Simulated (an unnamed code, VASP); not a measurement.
Given: the input of a run of the unnamed code on ZnO.

File input.yaml:

```yaml
crystal:
  lattice:
    - [3.249308, 0.0, 0.0]
    - [-1.624654, 2.8139832727, 0.0]
    - [0.0, 0.0, 5.205709]
  atoms:
    - { symbol: Zn, position: [0.6666666667, 0.3333333333, 0.0] }
    - { symbol: Zn, position: [0.3333333333, 0.6666666667, 0.5] }
    - { symbol: O, position: [0.3333333333, 0.6666666667, 0.87901] }
    - { symbol: O, position: [0.6666666667, 0.3333333333, 0.37901] }
hamiltonian:
  xc: pbe
  pseudopotentials: { kind: paw }
kpoints:
  mp_grid: { grid: [9, 9, 5] }
scf:
  occupations: { method: gaussian, width: 0.024 }
output:
  forces: true
  stress: true
  eigenvalues: true
```

Potentials or basis: unnamed-code PAW.

Launch:

```sh
$ dft run input.yaml --threads 2 --pin off --max-ram 5632MiB --backend cpu --events-out ev --progress --plain --runs-dir out
```

Problem. Set up the same calculation for VASP 6.6.1. Potentials there: VASP PAW PBE potentials, release 64 (Zn, O_h).

Solution. As run (the cutoff follows the program's own potentials):

File INCAR:

```
ALGO = Normal
EDIFF = 1E-6
ENCUT = 1340
GGA = PE
GGA_COMPAT = False
ISIF = 2
ISMEAR = 0
LASPH = True
LCHARG = False
LREAL = False
LWAVE = False
NBANDS = 26
NELM = 120
PREC = Accurate
SIGMA = 0.024
```

KPOINTS

```
k-points
0
Gamma
  9 9 5
```

POSCAR

```
ZnO
1.0
    3.2493080000      0.0000000000      0.0000000000
   -1.6246540000      2.8139832727      0.0000000000
    0.0000000000      0.0000000000      5.2057090000
Zn O
2 2
Direct
    0.6666666667      0.3333333333      0.0000000000
    0.3333333333      0.6666666667      0.5000000000
    0.3333333333      0.6666666667      0.8790100000
    0.6666666667      0.3333333333      0.3790100000
```

Potentials or basis: VASP PAW PBE potentials, release 64 (Zn, O_h).

The run is started by

```console
$ cat potpaw_PBE.64/Zn/POTCAR potpaw_PBE.64/O_h/POTCAR > POTCAR
$ mpirun -np 1 vasp_std > vasp.out
```

Both were run:

|  | VASP | unnamed code | unnamed code less VASP |
| --- | --- | --- | --- |
| gap on the k mesh at the Fermi level (eV) | 0.79 | 0.80 | +0.012 |
| least direct gap on the mesh (eV) | 0.79 | 0.80 | +0.012 |
| pressure (GPa) | 5.8 | 4.9 | -0.91 |
| traceless stress, the component that is largest in VASP (GPa) | 1.16 | 1.14 | -0.026 |
| rms of the force components (eV/Å) | 0.042 | 0.040 | -0.0020 |

Atom by atom the forces differ by 0.002 eV/Å (rms over components). With one functional, cell and mesh, what is left measures potentials, basis and numerics.

Noted on the unnamed code's run: odd divisions of the mesh miss points on the zone boundary, where band edges often lie, so the gap on the mesh can be too wide.

How long it took:

|  | unnamed code | VASP |
| --- | --- | --- |
| wall time | 6 s | not given |
| run on | 2 threads | 1 core |
| processor | Intel Xeon at 2.5 GHz (Skylake/Cascade Lake) | Intel Xeon 6975P-C (Granite Rapids) |
| launch command | `dft run input.yaml --threads 2 --pin off --max-ram 5632MiB --backend cpu --events-out ev --progress --plain --runs-dir out` | `mpirun -np 1 vasp_std > vasp.out` |

Each run was timed once on a host shared with other jobs, which can slow it. A run may also have computed things that aren't shown. The unnamed code was a development build. These times show the scale of the cost.
